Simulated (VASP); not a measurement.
# KLaSe2 (I4_1/amd) in VASP: a series of runs, part 2 of 3

VASP 6.6.1. Earlier steps stand in the parts before.

## Step 3: Single point, PBE

Contents of INCAR:

```
PREC     = Accurate       # precision mode
ENCUT    = 520            # plane-wave cutoff, eV
EDIFF    = 1E-6           # SCF threshold, eV
ISMEAR   = -1             # smearing method
SIGMA    = 0.02           # smearing width, eV
LREAL    = F              # projectors in reciprocal space
LASPH    = T              # aspherical terms in the spheres
NELM     = 60             # most SCF steps
ALGO     = Normal         # electronic algorithm
ISIF     = 2              # what is computed and relaxed
LWAVE    = F              # write WAVECAR
LCHARG   = F              # write CHGCAR
GGA      = PE             # functional
NBANDS   = 42             # bands
```

Contents of KPOINTS:

```
Automatic mesh
0
Gamma
  6 6 6
```

Contents of POSCAR:

```
KLaSe2
1.0
   -3.1185576138      3.1185576138      6.4705840252
    3.1185576138     -3.1185576138      6.4705840252
    3.1185576138      3.1185576138     -6.4705840252
K Se La
2 4 2
Direct
    0.7500000000      0.2500000000      0.5000000000
    0.0000000000      0.0000000000      0.0000000000
    0.4802870157     -0.0197129843      0.5000000000
    0.7302870157      0.7302870157      0.0000000000
    0.0197129843      0.5197129843      0.5000000000
    0.2697129843      0.2697129843      0.0000000000
    0.2500000000      0.7500000000      0.5000000000
    0.5000000000      0.5000000000      0.0000000000
```

Potentials or basis: VASP PAW PBE potentials, release 64 (K_sv, Se, La).

Started as:

```console
cat potpaw_PBE.64/K_sv/POTCAR potpaw_PBE.64/Se/POTCAR potpaw_PBE.64/La/POTCAR > POTCAR
mpirun -np 1 vasp_std > vasp.out
```

OUTCAR:

```text
PREC = Accurate
   ENCUT = 520
   EDIFF = 1E-6
   ISMEAR = -1
   LREAL = F
   LASPH = T
   NELM = 60
   ISIF = 2
   GGA = PE

 ion  position               nearest neighbor table
   1  0.750  0.250  0.500-   6 3.13   4 3.13   6 3.13   4 3.13
   2  0.000  0.000  0.000-   5 3.13   3 3.13   5 3.13   3 3.13
   3  0.480  0.980  0.500-   7 2.98   8 3.13   2 3.13   2 3.13   8 3.13
   4  0.730  0.730  0.000-   8 2.98   1 3.13   7 3.13   1 3.13   7 3.13
   5  0.020  0.520  0.500-   7 2.98   2 3.13   8 3.13   2 3.13   8 3.13
   6  0.270  0.270  0.000-   8 2.98   7 3.13   1 3.13   7 3.13   1 3.13
   7  0.250  0.750  0.500-   3 2.98   5 2.98   4 3.13   6 3.13   6 3.13   4 3.13
   8  0.500  0.500  0.000-   4 2.98   6 2.98   5 3.13   3 3.13   5 3.13   3 3.13

  LATTYP: Found a body centered tetragonal cell.
 ALAT       =     6.2371152276
 C/A-ratio  =     2.0748643529

  Lattice vectors:

 A1 = (  -3.1185576138,   3.1185576138,   6.4705840252)
 A2 = (   3.1185576138,  -3.1185576138,   6.4705840252)
 A3 = (   3.1185576138,   3.1185576138,  -6.4705840252)

Analysis of symmetry for initial positions (statically):
=====================================================================
 Subroutine PRICEL returns:
 Original cell was already a primitive cell.

 Routine SETGRP: Setting up the symmetry group for a
 body centered tetragonal supercell.

 Subroutine GETGRP returns: Found 16 space group operations
 (whereof  8 operations were pure point group operations)
 out of a pool of 16 trial point group operations.

The static configuration has the point symmetry D_2d.
 The point group associated with its full space group is D_4h.

Analysis of symmetry for dynamics (positions and initial velocities):
=====================================================================
 Subroutine PRICEL returns:
 Original cell was already a primitive cell.

 Routine SETGRP: Setting up the symmetry group for a
 body centered tetragonal supercell.

 Subroutine GETGRP returns: Found 16 space group operations
 (whereof  8 operations were pure point group operations)
 out of a pool of 16 trial point group operations.

The dynamic configuration has the point symmetry D_2d.
 The point group associated with its full space group is D_4h.

 Subroutine INISYM returns: Found 16 space group operations
 (whereof  8 operations are pure point group operations),
 and found     1 'primitive' translations

----------------------------------------------------------------------------------------

                                     Primitive cell

  volume of cell :     251.7161

  direct lattice vectors                    reciprocal lattice vectors
    -3.118557614  3.118557614  6.470584025     0.000000000  0.160330532  0.077272778
     3.118557614 -3.118557614  6.470584025     0.160330532  0.000000000  0.077272778
     3.118557614  3.118557614 -6.470584025     0.160330532  0.160330532  0.000000000

  length of vectors
     7.830661582  7.830661582  7.830661582     0.177980228  0.177980228  0.226741612

  position of ions in fractional coordinates (direct lattice)
     0.750000000  0.250000000  0.500000000
     0.000000000  0.000000000  0.000000000
     0.480287016  0.980287016  0.500000000
     0.730287016  0.730287016  0.000000000
     0.019712984  0.519712984  0.500000000
[... 42 lines left out ...]
            Coordinates               Weight
  0.000000  0.000000  0.000000      1.000000
  0.166667 -0.000000  0.000000      8.000000
  0.333333  0.000000  0.000000      8.000000
  0.500000 -0.000000  0.000000      4.000000
  0.166667  0.166667  0.000000      8.000000
  0.333333  0.166667  0.000000     16.000000
[... 16 lines left out ...]
 -0.333333 -0.333333  0.166667      8.000000
 -0.166667 -0.333333  0.166667      8.000000
 [... further k-points ...]
   k-points           NKPTS =     30   k-points in BZ     NKDIM =     30   number of bands    NBANDS=     42
   number of dos      NEDOS =    301   number of ions     NIONS =      8
   total plane-waves  NPLWV = 216000
   dimension x,y,z NGX =    60 NGY =   60 NGZ =   60
   dimension x,y,z NGXF=   120 NGYF=  120 NGZF=  120
   ions per type =               2   4   2
   NGX,Y,Z   is equivalent  to a cutoff of  12.74, 12.74, 12.74 a.u.
   NGXF,Y,Z  is equivalent  to a cutoff of  25.48, 25.48, 25.48 a.u.
 SYSTEM =  unknown system
   PREC   = accura    normal or accurate (medium, high low for compatibility)
   ISTART =      0    job   : 0-new  1-cont  2-samecut
   ICHARG =      2    charge: 1-file 2-atom 10-const
   ISPIN  =      1    spin polarized calculation?
   LNONCOLLINEAR =      F non collinear calculations
   LSORBIT =      F    spin-orbit coupling
   LASPH  =      T    aspherical Exc in radial PAW
   ENCUT  =  520.0 eV  38.22 Ry    6.18 a.u.  14.56 14.56 14.56*2*pi/ulx,y,z
   NELM   =     60;   NELMIN=  2; NELMDL= -5     # of ELM steps
   EDIFF  = 0.1E-05   stopping-criterion for ELM
   LREAL  =      F    real-space projection
   EDIFFG = 0.1E-04   stopping-criterion for IOM
   NSW    =      0    number of steps for IOM
   IBRION =     -1    ionic relax: 0-MD 1-quasi-New 2-CG
   NFREE  =      0    steps in history (QN), initial steepest desc. (CG)
   ISIF   =      2    stress and relaxation
   ISYM   =      2    0-nonsym 1-usesym 2-fastsym
   POTIM  = 0.5000    time-step for ionic-motion
   TEBEG  =    0.0;   TEEND  =   0.0 temperature during run
   PSTRESS=    0.0 pullay stress
   NELECT =      64.0000    total number of electrons
   NUPDOWN=      -1.0000    fix difference up-down
   EMIN   =  10.00;   EMAX   =-10.00  energy-range for DOS
   EFERMI =   0.00;   METHOD = LEGACY
   ISMEAR =    -1;   SIGMA  =   0.02  broadening in eV -4-tet -1-fermi 0-gaus
   EFERMI_NEDOS =   21; number of points for ismear=-14 and -15
   IALGO  =     38    algorithm
   IMIX   =      4    mixing-type and parameters
     AMIX     =   0.40;   BMIX     =  1.00
     AMIX_MAG =   1.60;   BMIX_MAG =  1.00
  volume/ion in A,a.u.               =      31.46       212.33
  Fermi-wavevector in a.u.,A,eV,Ry     =   1.037125  1.959882 14.634814  1.075628
  Thomas-Fermi vector in A             =   2.171548
   LORBIT       =      0    0 simple, 1 ext, 2 COOP (PROOUT), +10 PAW based schemes
   GGA     = PE    functional components
   LHFCALC =     F    Hartree Fock is set to
   AEXX    =    0.0000 exact exchange contribution
   IVDW    =     0    specifies the selected vdW correction
   LEPSILON=     F    determine dielectric tensor
   LRPA    =     F    only Hartree local field effects (RPA)
 non-spin polarized calculation
  energy-cutoff  :      520.00
  volume of cell :      251.72
 maximum number of plane-waves:      6808
 NGX is ok and might be reduce to    60
   NGX = 29   NGY = 29   NGZ = 29

 number of electron      63.9999999 magnetization

 Free energy of the ion-electron system (eV)
  ---------------------------------------------------
  ext. energy  EPLUGINS =         0.00000000
  ---------------------------------------------------
  free energy    TOTEN  =       -39.91816711 eV

  energy without entropy =      -39.91816711  energy(sigma->0) =      -39.91816711

 E-fermi :   2.6448     XC(G=0):  -8.6159

 val. band max:        2.2459216171   @ k =   0.0000   0.0000   0.0000
 cond. band min:       4.2415313280   @ k =   0.0000   0.0000   0.0000
 fundamental gap:      1.9956097109
 Fermi energy:         2.6448286228

 k-point     1 :       0.0000    0.0000    0.0000
  band No.  band energies     occupation
      1     -29.4593      2.00000
      2     -29.4421      2.00000
      3     -26.1747      2.00000
      4     -26.1688      2.00000
      5     -13.3546      2.00000
      6     -13.2195      2.00000
[... 1069 lines left out ...]
     41       5.4278      0.00000
     42       5.4912      0.00000

 [... further k-points ...]
[... 5 lines left out ...]
  --------------------------------------------------------------------------------------
  -------------------------------------------------------------------------------------
  Total        0.6612553      0.6612553      0.6203182      0.0000000      0.0000000      0.0000000
  in kB        4.2089009      4.2089009      3.9483357      0.0000000      0.0000000      0.0000000
  external PRESSURE =       4.1220459 kB  Pullay stress =       0.0000000 kB

 VOLUME and BASIS-vectors are now :
 -----------------------------------------------------------------------------
  energy-cutoff  :      520.00
  volume of cell :      251.72
      direct lattice vectors                 reciprocal lattice vectors
    -3.118557614  3.118557614  6.470584025     0.000000000  0.160330532  0.077272778
     3.118557614 -3.118557614  6.470584025     0.160330532  0.000000000  0.077272778
     3.118557614  3.118557614 -6.470584025     0.160330532  0.160330532  0.000000000

 POSITION                                       TOTAL-FORCE (eV/Angst)
 -----------------------------------------------------------------------------------
      0.00000      3.11856      3.23529        -0.000000     -0.000000      0.000000
      0.00000      0.00000      0.00000        -0.000000     -0.000000      0.000000
      3.11856      0.00000      6.21547         0.000000     -0.000000     -0.039225
      0.00000      0.00000      9.45077        -0.000000      0.000000     -0.039225
      3.11856      0.00000      0.25511         0.000000     -0.000000      0.039225
      0.00000      0.00000      3.49040        -0.000000      0.000000      0.039225
      3.11856      0.00000      3.23529        -0.000000     -0.000000      0.000000
      0.00000      0.00000      6.47058        -0.000000     -0.000000      0.000000
 -----------------------------------------------------------------------------------
    total drift:                               -0.000000     -0.000000      0.000000

  FREE ENERGIE OF THE ION-ELECTRON SYSTEM (eV)
  ---------------------------------------------------
  free  energy   TOTEN  =       -39.9181671051 eV

  energy  without entropy=      -39.9181671051  energy(sigma->0) =      -39.91816711
```

Run time: 8.5 min. Hardware: 1 thread of Intel Xeon Platinum 8259CL at 2.50GHz (Skylake/Cascade Lake), shared host; peak memory 0.71 GiB.

What came out:

* Free energy: -39.9182 eV
* Pressure: 0.4 GPa
* Largest force: 0.039 eV/Å
* Band gap on the k mesh: 2.00 eV

Forces on the atoms (eV/Å):
```
K    0.000  0.000  0.000
K    0.000  0.000  0.000
Se   0.000  0.000 -0.039
Se   0.000  0.000 -0.039
Se   0.000  0.000  0.039
Se   0.000  0.000  0.039
La   0.000  0.000  0.000
La   0.000  0.000  0.000
```

Caveat: spin-orbit coupling is left out, which moves the levels of the heavy elements. A k mesh can miss the band edges.

[end of part 2 of 3]
